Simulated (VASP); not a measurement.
# TePb (P6_3mc) in VASP: a series of runs

The runs below take TePb through single point, with PBE.

Program: VASP 6.6.1. These are calculated values, not measurements. Logs are shortened: lines on timing, memory, paths and dates and some standing lists are left out, and cuts for length are marked.

## 1. The cell of the first run

The structure is hexagonal, space group P6_3mc (No. 186). The conventional cell has a = 5.498 Å, b = 5.498 Å, c = 6.575 Å, α = 90.00°, β = 90.00°, γ = 120.00°. Pb (site symmetry 3m) has 5 Te at 3.17 to 3.29 Å within 4.2 Å. Within 4.2 Å of Te (site symmetry 3m) lie 5 Pb at 3.17 to 3.29 Å.

## 2. Single point, PBE

Contents of INCAR:

```
SYSTEM = TePb
PREC     = Accurate       ! precision mode
ENCUT    = 500            ! plane-wave cutoff, eV
EDIFF    = 1E-6           ! SCF threshold, eV
ISMEAR   = 0              ! smearing method
SIGMA    = 0.01           ! smearing width, eV
LREAL    = .FALSE.        ! projectors in reciprocal space
LASPH    = .TRUE.         ! aspherical terms in the spheres
NELM     = 120            ! most SCF steps
ALGO     = Normal         ! electronic algorithm
ISIF     = 2              ! what is computed and relaxed
LWAVE    = .FALSE.        ! write WAVECAR
LCHARG   = .TRUE.         ! write CHGCAR
GGA      = PE             ! functional
LELF     = .TRUE.         ! ELF
LVHAR    = .TRUE.       
NBANDS   = 28             ! bands
GGA_COMPAT= .FALSE.
```

Contents of KPOINTS:

```
regular mesh
0
G
  6 6 2
  0 0 0
```

Contents of POSCAR:

```
TePb
1.0
    5.4984073890      0.0000000000      0.0000000000
   -2.7492036945      4.7617604792      0.0000000000
    0.0000000000      0.0000000000      6.5753564486
Pb Te
2 2
Direct
    0.3333333333      0.6666666667     -0.0620409646
    0.6666666667      0.3333333333      0.4379590354
    0.3333333333      0.6666666667      0.4370409646
    0.6666666667      0.3333333333      0.9370409646
```

Potentials or basis: VASP PAW PBE potentials, release 64 (Pb_d, Te).

The run is started by

```bash
$ cat potpaw_PBE.64/Pb_d/POTCAR potpaw_PBE.64/Te/POTCAR > POTCAR
$ mpirun -np 1 vasp_std > vasp.out
```

OUTCAR:

```text
SYSTEM = TePb
   PREC = Accurate
   ENCUT = 500
   EDIFF = 1E-6
   ISMEAR = 0
   LREAL = .FALSE.
   LASPH = .TRUE.
   NELM = 120
   ISIF = 2
   GGA = PE

 ion  position               nearest neighbor table
   1  0.333  0.667  0.938-   4 3.17   4 3.17   4 3.17   3 3.28   3 3.29
   2  0.667  0.333  0.438-   3 3.17   3 3.17   3 3.17   4 3.28   4 3.29
   3  0.333  0.667  0.437-   2 3.17   2 3.17   2 3.17   1 3.28   1 3.29
   4  0.667  0.333  0.937-   1 3.17   1 3.17   1 3.17   2 3.28   2 3.29

  LATTYP: Found a hexagonal cell.
 ALAT       =     5.4984073890
 C/A-ratio  =     1.1958656359

  Lattice vectors:

 A1 = (   5.4984073890,   0.0000000000,   0.0000000000)
 A2 = (  -2.7492036945,   4.7617604792,   0.0000000000)
 A3 = (   0.0000000000,   0.0000000000,   6.5753564486)

Analysis of symmetry for initial positions (statically):
=====================================================================
 Subroutine PRICEL returns:
 Original cell was already a primitive cell.

 Routine SETGRP: Setting up the symmetry group for a
 hexagonal supercell.

 Subroutine GETGRP returns: Found 12 space group operations
 (whereof  6 operations were pure point group operations)
 out of a pool of 24 trial point group operations.

The static configuration has the point symmetry C_3v.
 The point group associated with its full space group is C_6v.

Analysis of symmetry for dynamics (positions and initial velocities):
=====================================================================
 Subroutine PRICEL returns:
 Original cell was already a primitive cell.

 Routine SETGRP: Setting up the symmetry group for a
 hexagonal supercell.

 Subroutine GETGRP returns: Found 12 space group operations
 (whereof  6 operations were pure point group operations)
 out of a pool of 24 trial point group operations.

The dynamic configuration has the point symmetry C_3v.
 The point group associated with its full space group is C_6v.

 Subroutine INISYM returns: Found 12 space group operations
 (whereof  6 operations are pure point group operations),
 and found     1 'primitive' translations

----------------------------------------------------------------------------------------

                                     Primitive cell

  volume of cell :     172.1566

  direct lattice vectors                    reciprocal lattice vectors
     5.498407389  0.000000000  0.000000000     0.181870845  0.105003182  0.000000000
    -2.749203694  4.761760479  0.000000000     0.000000000  0.210006363  0.000000000
[... 79 lines left out ...]
   LREAL  =      F    real-space projection
   EDIFFG = 0.1E-04   stopping-criterion for IOM
   NSW    =      0    number of steps for IOM
   IBRION =     -1    ionic relax: 0-MD 1-quasi-New 2-CG
   NFREE  =      0    steps in history (QN), initial steepest desc. (CG)
   ISIF   =      2    stress and relaxation
   ISYM   =      2    0-nonsym 1-usesym 2-fastsym
   POTIM  = 0.5000    time-step for ionic-motion
   TEBEG  =    0.0;   TEEND  =   0.0 temperature during run
   PSTRESS=    0.0 pullay stress
   NELECT =      40.0000    total number of electrons
   NUPDOWN=      -1.0000    fix difference up-down
   EMIN   =  10.00;   EMAX   =-10.00  energy-range for DOS
   EFERMI =   0.00;   METHOD = LEGACY
   ISMEAR =     0;   SIGMA  =   0.01  broadening in eV -4-tet -1-fermi 0-gaus
   EFERMI_NEDOS =   21; number of points for ismear=-14 and -15
   IALGO  =     38    algorithm
   IMIX   =      4    mixing-type and parameters
     AMIX     =   0.40;   BMIX     =  1.00
     AMIX_MAG =   1.60;   BMIX_MAG =  1.00
  volume/ion in A,a.u.               =      43.04       290.44
  Fermi-wavevector in a.u.,A,eV,Ry     =   1.006438  1.901892 13.781571  1.012917
  Thomas-Fermi vector in A             =   2.139180
   LORBIT       =      0    0 simple, 1 ext, 2 COOP (PROOUT), +10 PAW based schemes
   GGA     = PE    functional components
   LHFCALC =     F    Hartree Fock is set to
   AEXX    =    0.0000 exact exchange contribution
   IVDW    =     0    specifies the selected vdW correction
   LEPSILON=     F    determine dielectric tensor
   LRPA    =     F    only Hartree local field effects (RPA)
 non-spin polarized calculation
 Gauss-broadening in eV      SIGMA  =   0.01
  energy-cutoff  :      500.00
  volume of cell :      172.16
 maximum number of plane-waves:      4394
   NGX = 21   NGY = 21   NGZ = 23

 number of electron      39.9999993 magnetization

 Free energy of the ion-electron system (eV)
  ---------------------------------------------------
  ext. energy  EPLUGINS =         0.00000000
  ---------------------------------------------------
  free energy    TOTEN  =       -14.34613378 eV

  energy without entropy =      -14.34613378  energy(sigma->0) =      -14.34613378

 E-fermi :   3.5793     XC(G=0):  -7.9439

 val. band max:        3.5327195547   @ k =   0.3333   0.3333   0.5000
 cond. band min:       4.6292031270   @ k =   0.3333   0.3333   0.5000
 fundamental gap:      1.0964835723
 Fermi energy:         3.5793256577

 k-point     1 :       0.0000    0.0000    0.0000
  band No.  band energies     occupation
      1     -13.3701      2.00000
      2     -13.3274      2.00000
      3     -13.3186      2.00000
      4     -13.3186      2.00000
      5     -13.3065      2.00000
      6     -13.3065      2.00000
[... 423 lines left out ...]
     27       9.0121      0.00000
     28       9.0121      0.00000

------------------------ aborting loop because EDIFF is reached ----------------------------------------

  FORCE on cell =-STRESS in cart. coord.  units (eV):
  Direction    XX          YY          ZZ          XY          YZ          ZX
  --------------------------------------------------------------------------------------
  -------------------------------------------------------------------------------------
  Total       -0.3825913     -0.3825913      3.8292718      0.0000000     -0.0000000      0.0000000
  in kB       -3.5605894     -3.5605894     35.6371542      0.0000000     -0.0000000      0.0000000
  external PRESSURE =       9.5053251 kB  Pullay stress =       0.0000000 kB

 VOLUME and BASIS-vectors are now :
 -----------------------------------------------------------------------------
  energy-cutoff  :      500.00
  volume of cell :      172.16
      direct lattice vectors                 reciprocal lattice vectors
     5.498407389  0.000000000  0.000000000     0.181870845  0.105003182  0.000000000
    -2.749203694  4.761760479  0.000000000     0.000000000  0.210006363  0.000000000
     0.000000000  0.000000000  6.575356449     0.000000000  0.000000000  0.152083010

 POSITION                                       TOTAL-FORCE (eV/Angst)
 -----------------------------------------------------------------------------------
     -0.00000      3.17451      6.16741         0.000000     -0.000000      0.002320
      2.74920      1.58725      2.87974        -0.000000     -0.000000      0.002320
     -0.00000      3.17451      2.87370        -0.000000      0.000000     -0.002320
      2.74920      1.58725      6.16138         0.000000     -0.000000     -0.002320
 -----------------------------------------------------------------------------------
    total drift:                               -0.000000      0.000000      0.000176

  FREE ENERGIE OF THE ION-ELECTRON SYSTEM (eV)
  ---------------------------------------------------
  free  energy   TOTEN  =       -14.3461337778 eV

  energy  without entropy=      -14.3461337778  energy(sigma->0) =      -14.34613378
```

OSZICAR:

```text
N       E                     dE             d eps       ncg     rms          rms(c)
DAV:   1     0.380730533510E+03    0.38073E+03   -0.17246E+04   784   0.131E+03
DAV:   2     0.251863095391E+02   -0.35554E+03   -0.34642E+03   804   0.350E+02
DAV:   3    -0.130437822608E+02   -0.38230E+02   -0.37730E+02  1004   0.135E+02
DAV:   4    -0.146695983274E+02   -0.16258E+01   -0.16236E+01   952   0.328E+01
DAV:   5    -0.147374000555E+02   -0.67802E-01   -0.67799E-01  1060   0.643E+00    0.434E+00
DAV:   6    -0.143504826892E+02    0.38692E+00   -0.85709E-01  1044   0.456E+00    0.275E+00
DAV:   7    -0.143396555312E+02    0.10827E-01   -0.28588E-01   980   0.191E+00    0.125E+00
DAV:   8    -0.143440774652E+02   -0.44219E-02   -0.29029E-02   864   0.125E+00    0.447E-01
DAV:   9    -0.143455351651E+02   -0.14577E-02   -0.46152E-03   904   0.435E-01    0.891E-02
DAV:  10    -0.143458069854E+02   -0.27182E-03   -0.95975E-04   884   0.186E-01    0.530E-02
DAV:  11    -0.143461251950E+02   -0.31821E-03   -0.57908E-04   848   0.107E-01    0.519E-02
DAV:  12    -0.143461304374E+02   -0.52425E-05   -0.19774E-05   868   0.290E-02    0.346E-02
DAV:  13    -0.143461335162E+02   -0.30787E-05   -0.10724E-05   712   0.165E-02    0.907E-03
DAV:  14    -0.143461337778E+02   -0.26159E-06   -0.31143E-06   696   0.114E-02
   1 F= -.14346134E+02 E0= -.14346134E+02  d E =-.115536E-12
```

stdout:

```text
POSCAR found type information on POSCAR PbTe
 POSCAR found :  2 types and       4 ions
 scaLAPACK will be used
 LDA part: xc-table for (Slater+PW92), standard interpolation
 POSCAR, INCAR and KPOINTS ok, starting setup
 FFT: planning ... GRIDC
 FFT: planning ... GRID_SOFT
 FFT: planning ... GRID
 WAVECAR not read
 entering main loop
```

Wall time 37 s (1 thread of Intel Xeon Platinum 8559C (Emerald Rapids), shared host); peak memory 0.28 GiB.

What came out:

```yaml
Free_energy: -14.3461 eV
Pressure: 1.0 GPa
Band_gap_on_the_k_mesh: 1.10 eV
```

Forces on the atoms (eV/Å):
```
Pb   0.000  0.000  0.002
Pb   0.000  0.000  0.002
Te   0.000  0.000 -0.002
Te   0.000  0.000 -0.002
```

Caveat: the k points lie up to 0.48 Å⁻¹ apart; the structure was generated, so it needn't be the stable form of TePb; spin-orbit coupling is left out, which moves the levels of the heavy elements. A k mesh can miss the band edges.

## 3. Single point, PBE

Contents of INCAR:

```
PREC = Accurate
ENCUT = 500
EDIFF = 1E-6
ISMEAR = 0
SIGMA = 0.01
LREAL = False
LASPH = True
NELM = 120
ALGO = Normal
ISIF = 2
LWAVE = False
LCHARG = False
GGA = PE
NBANDS = 28
GGA_COMPAT = False
```

Contents of KPOINTS:

```
Automatic mesh
0
Gamma
  6 6 2
```

POSCAR is that of step 2.

Potentials or basis: VASP PAW PBE potentials, release 64 (Pb_d, Te).

The run is started by

```bash
$ cat potpaw_PBE.64/Pb_d/POTCAR potpaw_PBE.64/Te/POTCAR > POTCAR
$ mpirun -np 1 vasp_std > vasp.out
```

OUTCAR:

```text
PREC = Accurate
   ENCUT = 500
   EDIFF = 1E-6
   ISMEAR = 0
   LREAL = False
   LASPH = True
   NELM = 120
   ISIF = 2
   GGA = PE

 ion  position               nearest neighbor table
   1  0.333  0.667  0.938-   4 3.17   4 3.17   4 3.17   3 3.28   3 3.29
   2  0.667  0.333  0.438-   3 3.17   3 3.17   3 3.17   4 3.28   4 3.29
   3  0.333  0.667  0.437-   2 3.17   2 3.17   2 3.17   1 3.28   1 3.29
   4  0.667  0.333  0.937-   1 3.17   1 3.17   1 3.17   2 3.28   2 3.29

  LATTYP: Found a hexagonal cell.
 ALAT       =     5.4984073890
 C/A-ratio  =     1.1958656359

  Lattice vectors:

 A1 = (   5.4984073890,   0.0000000000,   0.0000000000)
 A2 = (  -2.7492036945,   4.7617604792,   0.0000000000)
 A3 = (   0.0000000000,   0.0000000000,   6.5753564486)

Analysis of symmetry for initial positions (statically):
=====================================================================
 Subroutine PRICEL returns:
 Original cell was already a primitive cell.

 Routine SETGRP: Setting up the symmetry group for a
 hexagonal supercell.

 Subroutine GETGRP returns: Found 12 space group operations
 (whereof  6 operations were pure point group operations)
 out of a pool of 24 trial point group operations.

The static configuration has the point symmetry C_3v.
 The point group associated with its full space group is C_6v.

Analysis of symmetry for dynamics (positions and initial velocities):
=====================================================================
 Subroutine PRICEL returns:
 Original cell was already a primitive cell.

 Routine SETGRP: Setting up the symmetry group for a
 hexagonal supercell.

 Subroutine GETGRP returns: Found 12 space group operations
 (whereof  6 operations were pure point group operations)
 out of a pool of 24 trial point group operations.

The dynamic configuration has the point symmetry C_3v.
[... 108 lines left out ...]
   ISMEAR =     0;   SIGMA  =   0.01  broadening in eV -4-tet -1-fermi 0-gaus
   EFERMI_NEDOS =   21; number of points for ismear=-14 and -15
   IALGO  =     38    algorithm
   IMIX   =      4    mixing-type and parameters
     AMIX     =   0.40;   BMIX     =  1.00
     AMIX_MAG =   1.60;   BMIX_MAG =  1.00
  volume/ion in A,a.u.               =      43.04       290.44
  Fermi-wavevector in a.u.,A,eV,Ry     =   1.006438  1.901892 13.781571  1.012917
  Thomas-Fermi vector in A             =   2.139180
   LORBIT       =      0    0 simple, 1 ext, 2 COOP (PROOUT), +10 PAW based schemes
   GGA     = PE    functional components
   LHFCALC =     F    Hartree Fock is set to
   AEXX    =    0.0000 exact exchange contribution
   IVDW    =     0    specifies the selected vdW correction
   LEPSILON=     F    determine dielectric tensor
   LRPA    =     F    only Hartree local field effects (RPA)
 non-spin polarized calculation
 Gauss-broadening in eV      SIGMA  =   0.01
  energy-cutoff  :      500.00
  volume of cell :      172.16
 maximum number of plane-waves:      4394
   NGX = 21   NGY = 21   NGZ = 23

 number of electron      39.9999993 magnetization

 Free energy of the ion-electron system (eV)
  ---------------------------------------------------
  ext. energy  EPLUGINS =         0.00000000
  ---------------------------------------------------
  free energy    TOTEN  =       -14.34613378 eV

  energy without entropy =      -14.34613378  energy(sigma->0) =      -14.34613378

 E-fermi :   3.5793     XC(G=0):  -7.9439

 val. band max:        3.5327195547   @ k =   0.3333   0.3333   0.5000
 cond. band min:       4.6292031270   @ k =   0.3333   0.3333   0.5000
 fundamental gap:      1.0964835723
 Fermi energy:         3.5793256577

 k-point     1 :       0.0000    0.0000    0.0000
  band No.  band energies     occupation
      1     -13.3701      2.00000
      2     -13.3274      2.00000
      3     -13.3186      2.00000
      4     -13.3186      2.00000
      5     -13.3065      2.00000
      6     -13.3065      2.00000
[... 423 lines left out ...]
     27       9.0121      0.00000
     28       9.0121      0.00000

------------------------ aborting loop because EDIFF is reached ----------------------------------------

  FORCE on cell =-STRESS in cart. coord.  units (eV):
  Direction    XX          YY          ZZ          XY          YZ          ZX
  --------------------------------------------------------------------------------------
  -------------------------------------------------------------------------------------
  Total       -0.3825913     -0.3825913      3.8292718      0.0000000     -0.0000000      0.0000000
  in kB       -3.5605894     -3.5605894     35.6371542      0.0000000     -0.0000000      0.0000000
  external PRESSURE =       9.5053251 kB  Pullay stress =       0.0000000 kB

 VOLUME and BASIS-vectors are now :
 -----------------------------------------------------------------------------
  energy-cutoff  :      500.00
  volume of cell :      172.16
      direct lattice vectors                 reciprocal lattice vectors
     5.498407389  0.000000000  0.000000000     0.181870845  0.105003182  0.000000000
    -2.749203694  4.761760479  0.000000000     0.000000000  0.210006363  0.000000000
     0.000000000  0.000000000  6.575356449     0.000000000  0.000000000  0.152083010

 POSITION                                       TOTAL-FORCE (eV/Angst)
 -----------------------------------------------------------------------------------
     -0.00000      3.17451      6.16741         0.000000     -0.000000      0.002320
      2.74920      1.58725      2.87974        -0.000000     -0.000000      0.002320
     -0.00000      3.17451      2.87370        -0.000000      0.000000     -0.002320
      2.74920      1.58725      6.16138         0.000000     -0.000000     -0.002320
 -----------------------------------------------------------------------------------
    total drift:                               -0.000000      0.000000      0.000176

  FREE ENERGIE OF THE ION-ELECTRON SYSTEM (eV)
  ---------------------------------------------------
  free  energy   TOTEN  =       -14.3461337778 eV

  energy  without entropy=      -14.3461337778  energy(sigma->0) =      -14.34613378
```

OSZICAR:

```text
N       E                     dE             d eps       ncg     rms          rms(c)
DAV:   1     0.380730533510E+03    0.38073E+03   -0.17246E+04   784   0.131E+03
DAV:   2     0.251863095391E+02   -0.35554E+03   -0.34642E+03   804   0.350E+02
DAV:   3    -0.130437822608E+02   -0.38230E+02   -0.37730E+02  1004   0.135E+02
DAV:   4    -0.146695983274E+02   -0.16258E+01   -0.16236E+01   952   0.328E+01
DAV:   5    -0.147374000555E+02   -0.67802E-01   -0.67799E-01  1060   0.643E+00    0.434E+00
DAV:   6    -0.143504826892E+02    0.38692E+00   -0.85709E-01  1044   0.456E+00    0.275E+00
DAV:   7    -0.143396555312E+02    0.10827E-01   -0.28588E-01   980   0.191E+00    0.125E+00
DAV:   8    -0.143440774652E+02   -0.44219E-02   -0.29029E-02   864   0.125E+00    0.447E-01
DAV:   9    -0.143455351651E+02   -0.14577E-02   -0.46152E-03   904   0.435E-01    0.891E-02
DAV:  10    -0.143458069854E+02   -0.27182E-03   -0.95975E-04   884   0.186E-01    0.530E-02
DAV:  11    -0.143461251950E+02   -0.31821E-03   -0.57908E-04   848   0.107E-01    0.519E-02
DAV:  12    -0.143461304374E+02   -0.52425E-05   -0.19774E-05   868   0.290E-02    0.346E-02
DAV:  13    -0.143461335162E+02   -0.30787E-05   -0.10724E-05   712   0.165E-02    0.907E-03
DAV:  14    -0.143461337778E+02   -0.26159E-06   -0.31143E-06   696   0.114E-02
   1 F= -.14346134E+02 E0= -.14346134E+02  d E =-.115536E-12
```

stdout:

```text
POSCAR found type information on POSCAR PbTe
 POSCAR found :  2 types and       4 ions
 scaLAPACK will be used
 LDA part: xc-table for (Slater+PW92), standard interpolation
 POSCAR, INCAR and KPOINTS ok, starting setup
 FFT: planning ... GRIDC
 FFT: planning ... GRID_SOFT
 FFT: planning ... GRID
 WAVECAR not read
 entering main loop
```

Wall time 31 s (1 thread of Intel Xeon Platinum 8559C (Emerald Rapids), shared host); peak memory 0.27 GiB.

What came out:

* Free energy: -14.3461 eV
* Pressure: 1.0 GPa
* Band gap on the k mesh: 1.10 eV

Forces on the atoms (eV/Å):
```
Pb   0.000  0.000  0.002
Pb   0.000  0.000  0.002
Te   0.000  0.000 -0.002
Te   0.000  0.000 -0.002
```

Levels at points of the mesh, in eV from the valence-band top:
```
           k point  band 18  band 19  band 20  band 21  band 22  band 23
(0.00, 0.00, 0.00)    -1.38    -1.35    -1.35     1.31     1.31     2.87
(0.50, 0.00, 0.00)    -1.93    -1.77    -0.40     2.33     3.43     3.46
(0.00, 0.00, 0.50)    -2.05    -1.18    -1.18     1.80     1.80     1.80
(0.50, 0.00, 0.50)    -1.38    -0.60    -0.60     1.24     1.24     2.71
```

Caveat: the k points lie up to 0.48 Å⁻¹ apart; the structure was generated, so it needn't be the stable form of TePb; spin-orbit coupling is left out, which moves the levels of the heavy elements.
